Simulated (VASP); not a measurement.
Here is a VASP 6.6.1 calculation.

File POSCAR:

```
GaSb
1.0
    0.0000000000      3.0658787979      3.1578551619
    3.0658787979      0.0000000000      3.1578551619
    3.0658787979      3.0658787979      0.0000000000
Ga Sb
1 1
Direct
    0.0000000000      0.0000000000      0.0000000000
    0.2500000000      0.2500000000      0.2500000000
```

File INCAR.step1:

```
SYSTEM = GaSb
PREC = Accurate
ENCUT = 550
ISMEAR = -1
SIGMA = 0.02
LREAL = .FALSE.
LASPH = .TRUE.
NELM = 120
NBANDS = 21
GGA = PE
ALGO = Normal
EDIFF = 1E-5
LWAVE = .TRUE.
LCHARG = .FALSE.
GGA_COMPAT = .FALSE.
```

File INCAR.step2:

```
SYSTEM = GaSb
PREC = Accurate
ENCUT = 550
EDIFF = 1E-6
ISMEAR = -1
SIGMA = 0.02
LREAL = .FALSE.
LASPH = .TRUE.
NELM = 120
ALGO = Normal
ISIF = 2
LWAVE = .FALSE.
LCHARG = .TRUE.
METAGGA = R2SCAN
LMIXTAU = .TRUE.
LELF = .TRUE.
LVHAR = .TRUE.
NBANDS = 21
ISTART = 1
GGA_COMPAT = .FALSE.
```

The input KPOINTS:

```
Automatic mesh
0
G
  8 8 8
  0 0 0
```

Potentials or basis: VASP PAW PBE potentials, release 64 (Ga_d, Sb_d_GW).

Command:

```sh
$ cat potpaw_PBE.64/Ga_d/POTCAR potpaw_PBE.64/Sb_d_GW/POTCAR > POTCAR
$ cp INCAR.step1 INCAR
$ mpirun -np 1 vasp_std > vasp.out
$ cp INCAR.step2 INCAR
$ mpirun -np 1 vasp_std > vasp.out
```

Task: What does it give for the pressure?

Result: -1.5 GPa.

Task: What does it give for the band gap on the k mesh?

Result: 0.11 eV.

Stress tensor (GPa, compression positive):
```
-0.97  0.00  0.00
 0.00 -0.97  0.00
 0.00  0.00 -2.48
```

Caveat: the cell differs from its parent crystal (uniaxial z strain +3.0%); semilocal functionals underestimate gaps, and a narrow one can read as zero; the PAW data sets were made with another functional, which shifts forces and pressure a little; spin-orbit coupling is left out, which moves the levels of the heavy elements. A k mesh can miss the band edges.

Timing: the r2SCAN single point behind this (2 atoms in its input) took 5.1 min of wall time on one MPI rank of Intel Xeon Platinum 8259CL (Skylake/Cascade Lake). The host was shared, so the time is rough.
